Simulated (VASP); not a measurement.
Wanted: the native input for a VASP 6.6.1 run.

- Task: single point
- Functional: r2SCAN
- Potentials or basis: VASP PAW PBE potentials, release 64 (Hf_pv, N)
- Cutoff: 520 eV
- k mesh: 16 × 16 × 16
- Occupations: gaussian, width 0.1 eV
- Spin: no spin polarisation
- Dipole correction: no
- Further INCAR settings: ALGO = Normal; EDIFF = 1e-06; NBANDS = 14

HfN:

```xyz
2
Lattice="0.0000 2.2851 2.2851 2.2851 0.0000 2.2851 2.2851 2.2851 0.0000" Properties=species:S:1:pos:R:3 pbc="T T T"
Hf    0.0000    0.0000    0.0000
N     2.2851    2.2851    2.2851
```

One way to write it, as run:

POSCAR

```
HfN
1.0
    0.0000000000      2.2851397753      2.2851397753
    2.2851397753      0.0000000000      2.2851397753
    2.2851397753      2.2851397753      0.0000000000
Hf N
1 1
Direct
    0.0000000000      0.0000000000      0.0000000000
    0.5000000000      0.5000000000      0.5000000000
```

INCAR.step1

```
ALGO     = Normal         # electronic algorithm
EDIFF    = 1E-4           # SCF threshold, eV
ENCUT    = 520            # plane-wave cutoff, eV
GGA      = PE             # functional
ISMEAR   = 0              # smearing method
LASPH    = T              # aspherical terms in the spheres
LCHARG   = F              # write CHGCAR
LREAL    = F              # projectors in reciprocal space
LWAVE    = T              # write WAVECAR
NBANDS   = 14             # bands
NELM     = 80             # most SCF steps
PREC     = Accurate       # precision mode
SIGMA    = 0.1            # smearing width, eV
```

INCAR.step2

```
ALGO     = Normal         # electronic algorithm
EDIFF    = 1E-6           # SCF threshold, eV
ENCUT    = 520            # plane-wave cutoff, eV
ISIF     = 2              # what is computed and relaxed
ISMEAR   = 0              # smearing method
ISTART   = 1            
LASPH    = T              # aspherical terms in the spheres
LCHARG   = F              # write CHGCAR
LMIXTAU  = T            
LREAL    = F              # projectors in reciprocal space
LWAVE    = F              # write WAVECAR
METAGGA  = R2SCAN         # meta-GGA
NBANDS   = 14             # bands
NELM     = 80             # most SCF steps
PREC     = Accurate       # precision mode
SIGMA    = 0.1            # smearing width, eV
```

KPOINTS

```
k-points
0
Gamma
  16 16 16
```

Potentials or basis: VASP PAW PBE potentials, release 64 (Hf_pv, N).

Run with:

```console
$ cat potpaw_PBE.64/Hf_pv/POTCAR potpaw_PBE.64/N/POTCAR > POTCAR
$ cp INCAR.step1 INCAR
$ mpirun -np 1 vasp_std > vasp.out
$ cp INCAR.step2 INCAR
$ mpirun -np 1 vasp_std > vasp.out
```

Results of the run:

| Property | Result |
| --- | --- |
| Pressure | -10.4 GPa |
| Band gap on the k mesh | zero (an odd number of electrons rules out a gap without spin polarisation) |

Caveat: the cell stands under tension; the PAW data sets were made with another functional, which shifts forces and pressure a little; spin-orbit coupling is left out, which moves the levels of the heavy elements; an odd number of electrons without spin polarisation forces a metal; a magnetic or distorted state may lie lower.

It took 87 s on 1 thread of Intel Xeon 8481C (shared host), peak memory 0.18 GiB.
